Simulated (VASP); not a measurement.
# PrWCl2 (P6/mmm) in VASP: further runs, part 2 of 2

VASP 6.6.1.

## Step 3: Relaxation of cell and atoms, PBE, collinear spin

This run uses another cell than the first one, of 31.62 Å³/atom.

INCAR

```
PREC = Accurate
ENCUT = 500
EDIFF = 1E-7
ISMEAR = 0
SIGMA = 0.1
LREAL = False
LASPH = True
NELM = 200
ALGO = Normal
ISIF = 3
LWAVE = False
LCHARG = False
ISPIN = 2
MAGMOM = -0.04 0.13 -0.01 -0.01
LORBIT = 11
LMAXMIX = 6
GGA = PE
IBRION = 2
NSW = 90
EDIFFG = -0.04
GGA_COMPAT = False
NELMIN = 4
```

KPOINTS

```
Automatic mesh
0
Gamma
  6 6 4
```

POSCAR

```
PrWCl2
1.0
    4.8017652400      0.0000000000      0.0000000000
   -2.4008826200      4.1584506800      0.0000000000
    0.0000000000      0.0000000000      6.3337807600
Pr W Cl
1 1 2
Direct
    0.0000000000      0.0000000000      0.0000000000
    0.0000000000      0.0000000000      0.5000000000
    0.3333333300      0.6666666700      0.5000000000
    0.6666666700      0.3333333300      0.5000000000
```

Potentials or basis: VASP PAW PBE potentials, release 64 (Pr_3, W_sv, Cl), 4f in core.

Run with:

```console
> cat potpaw_PBE.64/Pr_3/POTCAR potpaw_PBE.64/W_sv/POTCAR potpaw_PBE.64/Cl/POTCAR > POTCAR
> mpirun -np 1 vasp_std > vasp.out
```

OUTCAR:

```text
PREC = Accurate
   ENCUT = 500
   EDIFF = 1E-7
   ISMEAR = 0
   LREAL = False
   LASPH = True
   NELM = 200
   ISIF = 3
   ISPIN = 2
   LORBIT = 11
   GGA = PE
   IBRION = 2
   NSW = 90
   EDIFFG = -0.04
   NELMIN = 4

 ion  position               nearest neighbor table
   1  0.000  0.000  0.000-   2 3.17   2 3.17
   2  0.000  0.000  0.500-   3 2.77   4 2.77   3 2.77   4 2.77   4 2.77   3 2.77   1 3.17   1 3.17

   3  0.333  0.667  0.500-   2 2.77   2 2.77   2 2.77
   4  0.667  0.333  0.500-   2 2.77   2 2.77   2 2.77

  LATTYP: Found a hexagonal cell.
 ALAT       =     4.8017652400
 C/A-ratio  =     1.3190525658

  Lattice vectors:

 A1 = (   4.8017652400,   0.0000000000,   0.0000000000)
 A2 = (  -2.4008826200,   4.1584506800,   0.0000000000)
 A3 = (   0.0000000000,   0.0000000000,   6.3337807600)

Analysis of symmetry for initial positions (statically):
=====================================================================
 Subroutine PRICEL returns:
 Original cell was already a primitive cell.

 Routine SETGRP: Setting up the symmetry group for a
 hexagonal supercell.

 Subroutine GETGRP returns: Found 24 space group operations
 (whereof 24 operations were pure point group operations)
 out of a pool of 24 trial point group operations.

The static configuration has the point symmetry D_6h.

Analysis of symmetry for dynamics (positions and initial velocities):
=====================================================================
 Subroutine PRICEL returns:
 Original cell was already a primitive cell.

 Routine SETGRP: Setting up the symmetry group for a
 hexagonal supercell.

 Subroutine GETGRP returns: Found 24 space group operations
 (whereof 24 operations were pure point group operations)
 out of a pool of 24 trial point group operations.

The dynamic configuration has the point symmetry D_6h.

Analysis of structural, dynamic, and magnetic symmetry:
=====================================================================
 Subroutine PRICEL returns:
 Original cell was already a primitive cell.

 Routine SETGRP: Setting up the symmetry group for a
 hexagonal supercell.

 Subroutine GETGRP returns: Found 24 space group operations
 (whereof 24 operations were pure point group operations)
 out of a pool of 24 trial point group operations.

The overall configuration has the point symmetry D_6h.

 Subroutine INISYM returns: Found 24 space group operations
 (whereof 24 operations are pure point group operations),
 and found     1 'primitive' translations

----------------------------------------------------------------------------------------

                                     Primitive cell

  volume of cell :     126.4723

  direct lattice vectors                    reciprocal lattice vectors
     4.801765240  0.000000000  0.000000000     0.208256745  0.120237088  0.000000000
    -2.400882620  4.158450680  0.000000000     0.000000000  0.240474176  0.000000000
     0.000000000  0.000000000  6.333780760     0.000000000  0.000000000  0.157883583

  length of vectors
     4.801765240  4.801765239  6.333780760     0.240474176  0.240474176  0.157883583

[... 74 lines left out ...]
   ISPIN  =      2    spin polarized calculation?
   LNONCOLLINEAR =      F non collinear calculations
   LSORBIT =      F    spin-orbit coupling
   LASPH  =      T    aspherical Exc in radial PAW
   ENCUT  =  500.0 eV  36.75 Ry    6.06 a.u.   8.75  8.75 11.55*2*pi/ulx,y,z
   NELM   =    200;   NELMIN=  4; NELMDL= -5     # of ELM steps
   EDIFF  = 0.1E-06   stopping-criterion for ELM
   LREAL  =      F    real-space projection
   EDIFFG = -.4E-01   stopping-criterion for IOM
   NSW    =     90    number of steps for IOM
   IBRION =      2    ionic relax: 0-MD 1-quasi-New 2-CG
   NFREE  =      1    steps in history (QN), initial steepest desc. (CG)
   ISIF   =      3    stress and relaxation
   ISYM   =      2    0-nonsym 1-usesym 2-fastsym
   POTIM  = 0.5000    time-step for ionic-motion
   TEBEG  =    0.0;   TEEND  =   0.0 temperature during run
   PSTRESS=    0.0 pullay stress
   NELECT =      39.0000    total number of electrons
   NUPDOWN=      -1.0000    fix difference up-down
   EMIN   =  10.00;   EMAX   =-10.00  energy-range for DOS
   EFERMI =   0.00;   METHOD = LEGACY
   ISMEAR =     0;   SIGMA  =   0.10  broadening in eV -4-tet -1-fermi 0-gaus
   EFERMI_NEDOS =   21; number of points for ismear=-14 and -15
   IALGO  =     38    algorithm
   IMIX   =      4    mixing-type and parameters
     AMIX     =   0.40;   BMIX     =  1.00
     AMIX_MAG =   1.60;   BMIX_MAG =  1.00
  volume/ion in A,a.u.               =      31.62       213.37
  Fermi-wavevector in a.u.,A,eV,Ry     =   1.106024  2.090082 16.643857  1.223289
  Thomas-Fermi vector in A             =   2.242519
   LORBIT       =     11    0 simple, 1 ext, 2 COOP (PROOUT), +10 PAW based schemes
   GGA     = PE    functional components
   LHFCALC =     F    Hartree Fock is set to
   AEXX    =    0.0000 exact exchange contribution
   IVDW    =     0    specifies the selected vdW correction
   LEPSILON=     F    determine dielectric tensor
   LRPA    =     F    only Hartree local field effects (RPA)
 conjugate gradient relaxation of ions
 spin polarized calculation
 Gauss-broadening in eV      SIGMA  =   0.10
  energy-cutoff  :      500.00
  volume of cell :      126.47
 maximum number of plane-waves:      3234
 NGX is ok and might be reduce to    36

--------------------------------------- Ionic step        1  -------------------------------------------

 number of electron      38.9999996 magnetization       0.1355786

 number of electron      38.9999996 magnetization      -0.0002508

 Free energy of the ion-electron system (eV)
  ---------------------------------------------------
  ext. energy  EPLUGINS =         0.00000000
  ---------------------------------------------------
  free energy    TOTEN  =       -18.05017122 eV

  energy without entropy =      -18.01279912  energy(sigma->0) =      -18.03148517

------------------------ aborting loop because EDIFF is reached ----------------------------------------

  FORCE on cell =-STRESS in cart. coord.  units (eV):
  Direction    XX          YY          ZZ          XY          YZ          ZX
  --------------------------------------------------------------------------------------
  -------------------------------------------------------------------------------------
  Total       -4.3335323     -4.3335323     -6.5634480      0.0000000      0.0000000      0.0000000
  in kB      -54.8980743    -54.8980743    -83.1471041      0.0000000      0.0000000      0.0000000
  external PRESSURE =     -64.3144176 kB  Pullay stress =       0.0000000 kB
[... 179 lines left out ...]
--------------------------------------- Ionic step        6  -------------------------------------------

 number of electron      39.0000007 magnetization       0.0013872

 E-fermi :   5.6940     XC(G=0):  -9.7608

 val. band max:        5.6840282217   @ k =   0.3333   0.0000   0.2500
 cond. band min:       5.7103524022   @ k =   0.3333   0.1667   0.5000
 fundamental gap:      0.0263241806
 Fermi energy:         5.6940214327

 spin component 1

 k-point     1 :       0.0000    0.0000    0.0000
  band No.  band energies     occupation
      1     -68.4964      1.00000
      2     -32.9691      1.00000
      3     -32.9691      1.00000
      4     -32.4544      1.00000
      5     -31.2976      1.00000
      6     -13.3002      1.00000
[... 1161 lines left out ...]
--------------------------------------- Ionic step        8  -------------------------------------------

 number of electron      38.9999998 magnetization      -0.0008924

 Free energy of the ion-electron system (eV)
  ---------------------------------------------------
  ext. energy  EPLUGINS =         0.00000000
  ---------------------------------------------------
  free energy    TOTEN  =       -18.89374573 eV

  energy without entropy =      -18.87057808  energy(sigma->0) =      -18.88216190

 E-fermi :   5.2412     XC(G=0):  -9.5062

 val. band max:        5.2304253600   @ k =   0.3333   0.1667   0.5000
 cond. band min:       5.2475367147   @ k =   0.1667   0.1667   0.2500
 fundamental gap:      0.0171113547
 Fermi energy:         5.2412044958

 spin component 1

 k-point     1 :       0.0000    0.0000    0.0000
  band No.  band energies     occupation
      1     -68.9324      1.00000
      2     -33.3769      1.00000
      3     -33.3769      1.00000
      4     -32.8941      1.00000
      5     -31.8353      1.00000
      6     -13.8560      1.00000
[... 1115 lines left out ...]
  FREE ENERGIE OF THE ION-ELECTRON SYSTEM (eV)
  ---------------------------------------------------
  free  energy   TOTEN  =       -18.8937457284 eV

  energy  without entropy=      -18.8705780806  energy(sigma->0) =      -18.88216190

 reached required accuracy - stopping structural energy minimisation

 total charge

# of ion       s       p       d       tot
------------------------------------------
    1        2.100   5.691   1.140   8.930
    2        2.278   6.078   3.617  11.972
    3        1.629   3.424   0.000   5.054
    4        1.629   3.424   0.000   5.054
--------------------------------------------------
tot          7.636  18.617   4.757  31.010

 magnetization (x)

# of ion       s       p       d       tot
------------------------------------------
    1       -0.000  -0.000  -0.000  -0.000
    2        0.000   0.000   0.000   0.000
    3       -0.000  -0.000   0.000  -0.000
    4       -0.000  -0.000   0.000  -0.000
--------------------------------------------------
tot         -0.000  -0.000   0.000  -0.000
```

CONTCAR:

```text
PrWCl2
   1.00000000000000
     4.7464655640521096    0.0000000000000000    0.0000000000000000
    -2.3732327820260548    4.1105597558520639   -0.0000000000000000
     0.0000000000000000    0.0000000000000000    5.3866628677355868
  Pr              W               Cl
     1     1     2
Direct
     0.0000000000000000    0.0000000000000000    0.0000000000000000
     0.0000000000000000    0.0000000000000000    0.5000000000000000
     0.3333333300000021    0.6666666699999979    0.5000000000000000
     0.6666666699999979    0.3333333300000021    0.5000000000000000

  0.00000000E+00  0.00000000E+00  0.00000000E+00
  0.00000000E+00  0.00000000E+00  0.00000000E+00
  0.00000000E+00  0.00000000E+00  0.00000000E+00
  0.00000000E+00  0.00000000E+00  0.00000000E+00
```

It took 7.9 min on 1 thread of AMD EPYC 9R45 (Zen 5), shared host; peak memory 0.32 GiB.

Results:

```
Free energy                                           : -18.8937 eV
Relaxed volume                                        : 26.27 Å³/atom
Relaxed cell                                          : a = 4.746 Å, b = 4.746 Å, c = 5.387 Å, α = 90.00°, β = 90.00°, γ = 120.00°
Space group after relaxing (to 0.1 Å)                 : P6/mmm (No. 191)
Energy gained by relaxing                             : 210.9 meV/atom
Ionic steps                                           : 8
Pressure after relaxing                               : 0.0 GPa
Net moment                                            : 0.00 μB per cell
Valence electrons inside the program's atomic spheres : Pr 8.93; W 11.97; Cl 5.05
```

Step by step:
```tsv
step	energy change (eV)	largest force (eV/Å)	pressure (GPa)	volume (Å³)
1	0.0000	0.0000	-6.43	126.47
2	-0.5715	0.0000	0.21	104.61
3	-0.5738	0.0000	0.76	103.54
4	-0.7760	0.0000	1.97	100.76
5	-0.7892	0.0000	2.60	100.11
6	-0.7901	0.0000	2.93	99.80
7	-0.8410	0.0000	-0.56	106.35
8	-0.8436	0.0000	-0.01	105.10
```

Final structure:
```
Pr W Cl
1.0
     4.74647    0.00000    0.00000
    -2.37323    4.11056    0.00000
     0.00000    0.00000    5.38666
Pr W Cl
1 1 2
Direct
  0.00000 0.00000 0.00000
  0.00000 0.00000 0.50000
  0.33333 0.66667 0.50000
  0.66667 0.33333 0.50000
```

Levels at points of the mesh, in eV from the Fermi level:
Spin up:
```tsv
k point	band 17	band 18	band 19	band 20	band 21	band 22	band 23
(0.00, 0.00, 0.00)	-3.08	-2.06	-2.06	-1.56	0.99	1.12	1.12
(0.50, 0.00, 0.00)	-2.86	-2.29	-0.90	-0.67	0.08	1.43	1.60
(0.00, 0.00, 0.50)	-0.66	-0.66	-0.18	0.71	0.71	0.79	0.96
(0.50, 0.00, 0.50)	-0.92	-0.34	0.24	0.46	0.65	1.10	1.22
```
Spin down:
```tsv
k point	band 16	band 17	band 18	band 19	band 20	band 21	band 22	band 23
(0.00, 0.00, 0.00)	-3.97	-3.08	-2.06	-2.06	-1.56	0.99	1.12	1.12
(0.50, 0.00, 0.00)	-4.18	-2.86	-2.29	-0.90	-0.67	0.08	1.43	1.60
(0.00, 0.00, 0.50)	-4.05	-0.66	-0.66	-0.18	0.71	0.71	0.79	0.96
(0.50, 0.00, 0.50)	-4.21	-0.92	-0.34	0.24	0.46	0.65	1.10	1.22
```

Caveat: the magnetic or orbital state may not be the lowest; the volume moved by over 15 % at a fixed basis, so the end points are rough; spin-orbit coupling is left out, which moves the levels of the heavy elements; the 4f electrons are frozen in the core, so they carry no moment and show no levels.
